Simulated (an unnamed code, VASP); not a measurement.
# Two plane-wave programs on HfC

File INCAR:

```
SYSTEM = HfC
PREC = Accurate ; ENCUT = 520
EDIFF = 1E-7 ; ISMEAR = 0
SIGMA = 0.1 ; LREAL = .False.
LASPH = .True. ; NELM = 150
ALGO = Normal ; ISIF = 2
LWAVE = .False. ; LCHARG = .False.
MAGMOM = 0 0 0 0 0 0 0 0 0 0 0 0 0 0 0 0 0 0 0 0 0 0 0 0 ; LORBIT = 11
LSORBIT = .True. ; GGA_COMPAT = .False.
LORBMOM = .True. ; LMAXMIX = 4
LDIPOL = .True. ; IDIPOL = 3
DIPOL = 0.5 0.5 0.500 ; GGA = PE
NBANDS = 74 ; KPAR = 4
```

Contents of KPOINTS:

```
Automatic mesh
0
Gamma
  12 12 1
  0 0 0
```

The input POSCAR:

```
HfC
1.0
    3.2891025716      0.0000000000      0.0000000000
   -1.6445512858      2.8484463827      0.0000000000
    0.0000000000      0.0000000000     24.3993935142
Hf C
4 4
Direct
    0.3333333333      0.6666666667      0.3132490143
    0.0000000000      0.0000000000      0.4198762162
    0.6666666667      0.3333333333      0.5276774270
    0.3333333333      0.6666666667      0.6381430261
    0.6666666667      0.3333333333      0.3602900007
    0.3333333333      0.6666666667      0.4731690101
    0.0000000000      0.0000000000      0.5828625420
    0.6666666667      0.3333333333      0.6847327636
```

Input for the unnamed code:

```yaml
crystal:
  lattice:
    - [3.2891025716, 0.0, 0.0]
    - [-1.6445512858, 2.8484463827, 0.0]
    - [0.0, 0.0, 24.3993935142]
  atoms:
    - { symbol: Hf, position: [0.3333333333, 0.6666666667, 0.3132490143] }
    - { symbol: C, position: [0.6666666667, 0.3333333333, 0.3602900007] }
    - { symbol: Hf, position: [0.0, 0.0, 0.4198762162] }
    - { symbol: C, position: [0.3333333333, 0.6666666667, 0.4731690101] }
    - { symbol: Hf, position: [0.6666666667, 0.3333333333, 0.527677427] }
    - { symbol: C, position: [0.0, 0.0, 0.582862542] }
    - { symbol: Hf, position: [0.3333333333, 0.6666666667, 0.6381430261] }
    - { symbol: C, position: [0.6666666667, 0.3333333333, 0.6847327636] }
basis:
  ecutwfc: 420
kpoints:
  mp_grid: { grid: [12, 12, 1] }
  band_path:
    path:
      - [0.5, 0, 0]
      - [0, 0, 0]
      - [0.3333333333333, 0.3333333333333, 0]
      - [0.5, 0, 0]
    npoints: 12
hamiltonian:
  xc: pbe
scf:
  occupations: { method: gaussian, width: 0.1 }
  n_extra_bands: 44
output:
  forces: true
  eigenvalues: true
  populations: true
  fatbands: true
  write_density: true
  write_potential: true
  elf: true
  volumetric_format: npy
magnetization:
  noncollinear: true
  spin_orbit: true
efield:
  axis: 3
  dipole_correction: true
  ramp_width: 0.04
```

Alike in both runs: task single point; functional PBE; k mesh 12 × 12 × 1; occupations gaussian, width 0.1 eV; non-collinear spin, spin-orbit coupling.

|  | VASP | unnamed code |
| --- | --- | --- |
| version | VASP 6.6.1 | unnamed code |
| potentials or method | VASP PAW PBE potentials, release 64 (Hf_pv, C) | plane waves, PAW |
| plane-wave cutoff (eV) | 520 | 420 |
| valence electrons in the cell | 56 | 120 |

|  | VASP | unnamed code | unnamed code less VASP |
| --- | --- | --- | --- |
| rms of the force components (eV/Å) | 0.023 | 0.017 | -0.0054 |

The functional is the same, so the differences come from potentials, cutoffs and numerics. VASP's potentials hold 56 valence electrons a cell and the unnamed code's 120, so a difference there can come from the potentials and not from the codes. The unnamed code's warnings: vacuum below fermi, xc potential rough in thin density.

Cost of the runs:

|  | unnamed code | VASP |
| --- | --- | --- |
| wall time | 18 min | not given |
| run on | 2 threads | 4 cores (one MPI rank each) |
| processor | Arm Neoverse V1 | virtual AMD Turin |
| launch command | `dft run input.yaml --threads 2 --pin off --max-ram 5632MiB --backend cpu --events-out ev --progress --plain --runs-dir out` | `mpirun -np 4 vasp_ncl > vasp.out` |

Each run was timed once on a host shared with other jobs, which can slow it. A run may also have computed things that aren't shown. The unnamed code was a development build.
